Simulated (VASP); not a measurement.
**SrCaZrTiO6: single point with PBEsol+U**

The system is SrCaZrTiO6.

```
Sr Ca Zr Ti O
1.0
     0.00000    3.99376    3.99376
     3.99376    0.00000    3.99376
     3.99376    3.99376    0.00000
Sr Ca Zr Ti O
1 1 1 1 6
Cartesian
  1.9969 1.9969 1.9969
  5.9906 5.9906 5.9906
  3.9938 3.9938 3.9938
  0.0000 0.0000 0.0000
  1.9412 3.9938 3.9938
  6.0463 3.9938 3.9938
  3.9938 3.9938 6.0463
  3.9938 3.9938 1.9412
  3.9938 1.9412 3.9938
  3.9938 6.0463 3.9938
```

```json
{"Program": "VASP 6.6.1", "Task": "single point", "Functional": "PBEsol", "Potentials or basis": "VASP PAW PBE potentials, release 64 (Sr_sv, Ca_sv, Zr_sv, Ti_sv, O)", "Cutoff": "600 eV", "k mesh": "6 × 6 × 6", "Occupations": "methfessel-paxton, width 0.02 eV", "Spin": "no spin polarisation", "Hubbard terms": "Ti d U = 4.9 eV, J = 0.9 eV"}
```

The pressure is 1.4 GPa. The largest force is 0.203 eV/Å and the band gap on the k mesh is 2.80 eV.

Forces on the atoms (eV/Å):
```
Sr   0.000  0.000  0.000
Ca   0.000  0.000  0.000
Zr   0.000  0.000  0.000
Ti   0.000  0.000  0.000
O    0.203  0.000  0.000
O   -0.203  0.000  0.000
O    0.000  0.000 -0.203
O    0.000  0.000  0.203
O    0.000  0.203  0.000
O    0.000 -0.203  0.000
```

Levels at points of the mesh, in eV from the valence-band top:
```
           k point  band 38  band 39  band 40  band 41  band 42  band 43
(0.00, 0.00, 0.00)     0.00     0.00     0.00     2.80     2.80     2.80
(0.50, 0.00, 0.00)    -0.87    -0.65    -0.55     4.06     4.08     4.08
(0.50, 0.50, 0.00)    -0.64    -0.64    -0.09     3.08     4.53     4.53
```

Eigenvalues of the final occupation matrices:
```tsv
site	spin	trace	eigenvalues
site 4 d	1	0.83	0.10 0.10 0.10 0.27 0.27
site 4 d	2	0.83	0.10 0.10 0.10 0.27 0.27
```

It took 3.7 min on 1 thread of Intel Xeon 8481C (shared host), peak memory 0.42 GiB.

Caveat: the PAW data sets were made with another functional, which shifts forces and pressure a little. A k mesh can miss the band edges.
